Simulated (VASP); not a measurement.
# PbO2 (P6/mmm) in VASP: further runs

Runs on PbO2. Level: PBE. Tasks: relaxation of cell and atoms.

Program: VASP 6.6.1. These are calculated values, not measurements. Logs are shortened: lines on timing, memory, paths and dates and some standing lists are left out, and cuts for length are marked.

### 1 The cell of the first run

Symmetry: P6/mmm, No. 191, hexagonal system. Conventional cell: a = 3.818 Å, b = 3.818 Å, c = 3.363 Å, α = 90.00°, β = 90.00°, γ = 120.00°. Pb (site symmetry 6/mmm) has 12 O at 2.77 Å and 8 Pb at 3.36 to 3.82 Å within 3.9 Å. O (site symmetry -6m2) has 3 O at 2.20 Å and 6 Pb at 2.77 Å within 2.9 Å.

### 2 Relaxation of cell and atoms, PBE

File INCAR:

```
SYSTEM = PbO2
PREC = Accurate
ENCUT = 600
EDIFF = 1E-7
ISMEAR = -1
SIGMA = 0.02
LREAL = .False.
LASPH = .True.
NELM = 120
ALGO = Normal
ISIF = 3
LWAVE = .False.
LCHARG = .False.
GGA = PE
IBRION = 2
NSW = 80
EDIFFG = -0.02
GGA_COMPAT = .False.
NELMIN = 4
```

File KPOINTS:

```
Automatic mesh
0
Gamma
  6 6 6
  0 0 0
```

File POSCAR:

```
PbO2
1.0
    3.8182749162      0.0000000000      0.0000000000
   -1.9091374581      3.3067230760      0.0000000000
    0.0000000000      0.0000000000      3.3631549268
Pb O
1 2
Direct
    0.0000000000      0.0000000000      0.0000000000
    0.3333333333      0.6666666667      0.5000000000
    0.6666666667      0.3333333333      0.5000000000
```

Potentials or basis: VASP PAW PBE potentials, release 64 (Pb_d, O).

The run is started by

```console
cat potpaw_PBE.64/Pb_d/POTCAR potpaw_PBE.64/O/POTCAR > POTCAR
mpirun -np 1 vasp_std > vasp.out
```

OUTCAR:

```text
SYSTEM = PbO2
   PREC = Accurate
   ENCUT = 600
   EDIFF = 1E-7
   ISMEAR = -1
   LREAL = .False.
   LASPH = .True.
   NELM = 120
   ISIF = 3
   GGA = PE
   IBRION = 2
   NSW = 80
   EDIFFG = -0.02
   NELMIN = 4

 ion  position               nearest neighbor table
   1  0.000  0.000  0.000-   2 2.77   3 2.77   2 2.77   3 2.77   2 2.77   2 2.77   3 2.77   3 2.77
                             3 2.77   3 2.77   2 2.77   2 2.77
   2  0.333  0.667  0.500-   1 2.77   1 2.77   1 2.77   1 2.77   1 2.77   1 2.77
   3  0.667  0.333  0.500-   1 2.77   1 2.77   1 2.77   1 2.77   1 2.77   1 2.77

  LATTYP: Found a hexagonal cell.
 ALAT       =     3.8182749162
 C/A-ratio  =     0.8808048139

  Lattice vectors:

 A1 = (   3.8182749162,   0.0000000000,   0.0000000000)
 A2 = (  -1.9091374581,   3.3067230760,   0.0000000000)
 A3 = (   0.0000000000,   0.0000000000,   3.3631549268)

Analysis of symmetry for initial positions (statically):
=====================================================================
 Subroutine PRICEL returns:
 Original cell was already a primitive cell.

 Routine SETGRP: Setting up the symmetry group for a
 hexagonal supercell.

 Subroutine GETGRP returns: Found 24 space group operations
 (whereof 24 operations were pure point group operations)
 out of a pool of 24 trial point group operations.

The static configuration has the point symmetry D_6h.

Analysis of symmetry for dynamics (positions and initial velocities):
=====================================================================
 Subroutine PRICEL returns:
 Original cell was already a primitive cell.

 Routine SETGRP: Setting up the symmetry group for a
 hexagonal supercell.

 Subroutine GETGRP returns: Found 24 space group operations
 (whereof 24 operations were pure point group operations)
 out of a pool of 24 trial point group operations.

The dynamic configuration has the point symmetry D_6h.

 Subroutine INISYM returns: Found 24 space group operations
 (whereof 24 operations are pure point group operations),
 and found     1 'primitive' translations

----------------------------------------------------------------------------------------

                                     Primitive cell

  volume of cell :      42.4631

  direct lattice vectors                    reciprocal lattice vectors
     3.818274916  0.000000000  0.000000000     0.261898376  0.151207098  0.000000000
    -1.909137458  3.306723076  0.000000000     0.000000000  0.302414196  0.000000000
     0.000000000  0.000000000  3.363154927     0.000000000  0.000000000  0.297339856

  length of vectors
     3.818274916  3.818274916  3.363154927     0.302414196  0.302414196  0.297339856

  position of ions in fractional coordinates (direct lattice)
     0.000000000  0.000000000  0.000000000
     0.333333333  0.666666667  0.500000000
     0.666666667  0.333333333  0.500000000

  ion indices of the primitive-cell ions
   primitive index   ion index
                 1           1
                 2           2
                 3           3

----------------------------------------------------------------------------------------

 KPOINTS: Automatic mesh

Automatic generation of k-mesh.
 Grid dimensions read from file:
 generate k-points for:    6    6    6

 Generating k-lattice:

  Cartesian coordinates                     Fractional coordinates (reciprocal lattice)
[... 59 lines left out ...]
   NELM   =    120;   NELMIN=  4; NELMDL= -5     # of ELM steps
   EDIFF  = 0.1E-06   stopping-criterion for ELM
   LREAL  =      F    real-space projection
   EDIFFG = -.2E-01   stopping-criterion for IOM
   NSW    =     80    number of steps for IOM
   IBRION =      2    ionic relax: 0-MD 1-quasi-New 2-CG
   NFREE  =      1    steps in history (QN), initial steepest desc. (CG)
   ISIF   =      3    stress and relaxation
   ISYM   =      2    0-nonsym 1-usesym 2-fastsym
   POTIM  = 0.5000    time-step for ionic-motion
   TEBEG  =    0.0;   TEEND  =   0.0 temperature during run
   PSTRESS=    0.0 pullay stress
   NELECT =      26.0000    total number of electrons
   NUPDOWN=      -1.0000    fix difference up-down
   EMIN   =  10.00;   EMAX   =-10.00  energy-range for DOS
   EFERMI =   0.00;   METHOD = LEGACY
   ISMEAR =    -1;   SIGMA  =   0.02  broadening in eV -4-tet -1-fermi 0-gaus
   EFERMI_NEDOS =   21; number of points for ismear=-14 and -15
   IALGO  =     38    algorithm
   IMIX   =      4    mixing-type and parameters
     AMIX     =   0.40;   BMIX     =  1.00
     AMIX_MAG =   1.60;   BMIX_MAG =  1.00
  volume/ion in A,a.u.               =      14.15        95.52
  Fermi-wavevector in a.u.,A,eV,Ry     =   1.390151  2.627005 26.293529  1.932520
  Thomas-Fermi vector in A             =   2.514114
   LORBIT       =      0    0 simple, 1 ext, 2 COOP (PROOUT), +10 PAW based schemes
   GGA     = PE    functional components
   LHFCALC =     F    Hartree Fock is set to
   AEXX    =    0.0000 exact exchange contribution
   IVDW    =     0    specifies the selected vdW correction
   LEPSILON=     F    determine dielectric tensor
   LRPA    =     F    only Hartree local field effects (RPA)
 conjugate gradient relaxation of ions
 non-spin polarized calculation
  energy-cutoff  :      600.00
  volume of cell :       42.46
 maximum number of plane-waves:      1442
 NGX is ok and might be reduce to    32

--------------------------------------- Ionic step        1  -------------------------------------------

 number of electron      26.0000005 magnetization

 Free energy of the ion-electron system (eV)
  ---------------------------------------------------
  ext. energy  EPLUGINS =         0.00000000
  ---------------------------------------------------
  free energy    TOTEN  =       -13.35564638 eV

  energy without entropy =      -13.35370210  energy(sigma->0) =      -13.35467424

------------------------ aborting loop because EDIFF is reached ----------------------------------------

  FORCE on cell =-STRESS in cart. coord.  units (eV):
  Direction    XX          YY          ZZ          XY          YZ          ZX
  --------------------------------------------------------------------------------------
  -------------------------------------------------------------------------------------
  Total       -0.0653543     -0.0653543     -0.0727054      0.0000000      0.0000000      0.0000000
  in kB       -2.4658844     -2.4658844     -2.7432501      0.0000000      0.0000000      0.0000000
  external PRESSURE =      -2.5583396 kB  Pullay stress =       0.0000000 kB

 VOLUME and BASIS-vectors are now :
 -----------------------------------------------------------------------------
  energy-cutoff  :      600.00
  volume of cell :       42.46
      direct lattice vectors                 reciprocal lattice vectors
     3.818274916  0.000000000  0.000000000     0.261898376  0.151207098  0.000000000
    -1.909137458  3.306723076  0.000000000     0.000000000  0.302414196  0.000000000
     0.000000000  0.000000000  3.363154927     0.000000000  0.000000000  0.297339856

 POSITION                                       TOTAL-FORCE (eV/Angst)
 -----------------------------------------------------------------------------------
      0.00000      0.00000      0.00000         0.000000      0.000000      0.000000
     -0.00000      2.20448      1.68158        -0.000000      0.000000      0.000000
      1.90914      1.10224      1.68158         0.000000      0.000000      0.000000
 -----------------------------------------------------------------------------------
    total drift:                                0.000000     -0.000000      0.000000

  FREE ENERGIE OF THE ION-ELECTRON SYSTEM (eV)
  ---------------------------------------------------
  free  energy   TOTEN  =       -13.3556463789 eV

  energy  without entropy=      -13.3537020955  energy(sigma->0) =      -13.35467424

--------------------------------------- Ionic step        2  -------------------------------------------

 number of electron      26.0000005 magnetization

 Free energy of the ion-electron system (eV)
  ---------------------------------------------------
  ext. energy  EPLUGINS =         0.00000000
  ---------------------------------------------------
  free energy    TOTEN  =       -13.35572944 eV

  energy without entropy =      -13.35377078  energy(sigma->0) =      -13.35475011

 E-fermi :   5.5477     XC(G=0): -11.0942

 val. band max:        5.5435472281   @ k =   0.1667  -0.0000   0.3333
 cond. band min:       5.6060355435   @ k =   0.1667   0.1667   0.0000
 fundamental gap:      0.0624883154
 Fermi energy:         5.5477083878

 k-point     1 :       0.0000    0.0000    0.0000
  band No.  band energies     occupation
      1     -13.1567      2.00000
      2     -10.6273      2.00000
      3     -10.4076      2.00000
      4     -10.4076      2.00000
      5     -10.2660      2.00000
      6     -10.2660      2.00000
[... 457 lines left out ...]
      4     -10.4071      2.00000
      5     -10.2928      2.00000
      6     -10.2285      2.00000
[... 9 lines left out ...]
     16      10.6745      0.00000
     17      11.1438      0.00000

 [... further k-points ...]

------------------------ aborting loop because EDIFF is reached ----------------------------------------

  FORCE on cell =-STRESS in cart. coord.  units (eV):
  Direction    XX          YY          ZZ          XY          YZ          ZX
  --------------------------------------------------------------------------------------
  -------------------------------------------------------------------------------------
  Total        0.0239256      0.0239256      0.0057592      0.0000000     -0.0000000      0.0000000
  in kB        0.9056964      0.9056964      0.2180114      0.0000000     -0.0000000      0.0000000
  external PRESSURE =       0.6764680 kB  Pullay stress =       0.0000000 kB

 VOLUME and BASIS-vectors are now :
 -----------------------------------------------------------------------------
  energy-cutoff  :      600.00
  volume of cell :       42.32
      direct lattice vectors                 reciprocal lattice vectors
     3.814262083  0.000000000  0.000000000     0.262173909  0.151366177  0.000000000
    -1.907131041  3.303247860  0.000000000     0.000000000  0.302732354  0.000000000
     0.000000000  0.000000000  3.359222836     0.000000000  0.000000000  0.297687902

 POSITION                                       TOTAL-FORCE (eV/Angst)
 -----------------------------------------------------------------------------------
      0.00000      0.00000      0.00000         0.000000      0.000000      0.000000
     -0.00000      2.20217      1.67961        -0.000000      0.000000     -0.000000
      1.90713      1.10108      1.67961        -0.000000     -0.000000      0.000000
 -----------------------------------------------------------------------------------
    total drift:                                0.000000     -0.000000      0.000000

  FREE ENERGIE OF THE ION-ELECTRON SYSTEM (eV)
  ---------------------------------------------------
  free  energy   TOTEN  =       -13.3557294360 eV

  energy  without entropy=      -13.3537707791  energy(sigma->0) =      -13.35475011

 reached required accuracy - stopping structural energy minimisation
```

Wall time 37 s (1 thread of Intel Xeon 8481C, shared host); peak memory 0.19 GiB.

What came out:

```
Free energy                           : -13.3557 eV
Relaxed volume                        : 14.11 Å³/atom
Relaxed cell                          : a = 3.814 Å, b = 3.814 Å, c = 3.359 Å, α = 90.00°, β = 90.00°, γ = 120.00°
Space group after relaxing (to 0.1 Å) : P6/mmm (No. 191)
Energy gained by relaxing             : 0.0 meV/atom
Ionic steps                           : 2
Pressure after relaxing               : 0.1 GPa
Band gap on the k mesh                : zero (bands 13 and 14 overlap by 0.84 eV)
```

Final structure:
```
CELL_PARAMETERS angstrom
3.81426 0.00000 0.00000
-1.90713 3.30325 0.00000
0.00000 0.00000 3.35922
ATOMIC_POSITIONS crystal
Pb 0.00000 0.00000 0.00000
O 0.33333 0.66667 0.50000
O 0.66667 0.33333 0.50000
```

Levels at points of the mesh, in eV from the Fermi level:
```csv
k point,band 11,band 12,band 13,band 14,band 15,band 16
"(0.00, 0.00, 0.00)",-3.12,-1.17,-1.17,-0.46,7.39,7.39
"(0.50, 0.00, 0.00)",-1.38,-0.97,-0.77,0.59,2.52,6.51
"(0.00, 0.00, 0.50)",-1.18,-0.34,-0.34,0.22,1.66,6.90
"(0.50, 0.00, 0.50)",-4.02,-1.28,-0.43,0.57,3.82,4.71
```

Caveat: spin-orbit coupling is left out, which moves the levels of the heavy elements.

### 3 Relaxation of cell and atoms, PBE

This run uses another cell than the first one, of 12.26 Å³/atom.

INCAR is that of step 2.

File KPOINTS:

```
Automatic mesh
0
Gamma
  6 6 5
  0 0 0
```

File POSCAR:

```
PbO2
1.0
    3.3800000000      0.0000000000      0.0000000000
   -1.6900000000      2.9271658648      0.0000000000
    0.0000000000      0.0000000000      3.7180000000
Pb O
1 2
Direct
    0.0000000000      0.0000000000      0.0000000000
    0.3333333333      0.6666666667      0.5000000000
    0.6666666667      0.3333333333      0.5000000000
```

Potentials or basis: VASP PAW PBE potentials, release 64 (Pb_d, O).

The run is started by

```console
cat potpaw_PBE.64/Pb_d/POTCAR potpaw_PBE.64/O/POTCAR > POTCAR
mpirun -np 1 vasp_std > vasp.out
```

Run time: 1.9 min. Hardware: 1 thread of Intel Xeon (Emerald Rapids), shared host; peak memory 0.17 GiB.

It converged, with:

```
Free energy                           : -13.3380 eV
Relaxed volume                        : 14.11 Å³/atom
Relaxed cell                          : a = 3.814 Å, b = 3.814 Å, c = 3.361 Å, α = 90.00°, β = 90.00°, γ = 120.00°
Space group after relaxing (to 0.1 Å) : P6/mmm (No. 191)
Energy gained by relaxing             : 355.3 meV/atom
Ionic steps                           : 10
Pressure after relaxing               : 0.0 GPa
Band gap on the k mesh                : zero (bands 13 and 14 overlap by 0.90 eV)
```

Step by step:
```tsv
step	energy change (eV)	largest force (eV/Å)	pressure (GPa)	volume (Å³)
1	0.0000	0.0000	24.63	36.79
2	-0.8570	0.0000	-7.66	47.47
3	-0.8850	0.0000	-4.15	45.37
4	-1.0349	0.0000	-2.36	43.72
5	-1.0640	0.0000	-0.54	42.51
6	-1.0648	0.0000	-0.88	42.70
7	-1.0648	0.0000	-0.77	42.65
8	-1.0657	0.0000	0.38	42.19
9	-1.0658	0.0000	0.07	42.31
10	-1.0659	0.0000	0.02	42.34
```

Final structure:
```
Pb O
1.0
     3.81363    0.00000    0.00000
    -1.90681    3.30270    0.00000
     0.00000    0.00000    3.36137
Pb O
1 2
Direct
  0.00000 0.00000 0.00000
  0.33333 0.66667 0.50000
  0.66667 0.33333 0.50000
```

Levels at points of the mesh, in eV from the Fermi level:
| k point | band 10 | band 11 | band 12 | band 13 | band 14 | band 15 | band 16 | band 17 |
| --- | --- | --- | --- | --- | --- | --- | --- | --- |
| (0.00, 0.00, 0.00) | -3.54 | -3.11 | -1.15 | -1.15 | -0.45 | 7.40 | 7.40 | 9.47 |
| (0.50, 0.00, 0.00) | -1.85 | -1.36 | -0.96 | -0.76 | 0.60 | 2.52 | 6.53 | 7.98 |

Caveat: the volume moved by over 15 % at a fixed basis, so the end points are rough; spin-orbit coupling is left out, which moves the levels of the heavy elements.

The gap in the log of VASP goes by the Fermi energy; the results here count the filled bands.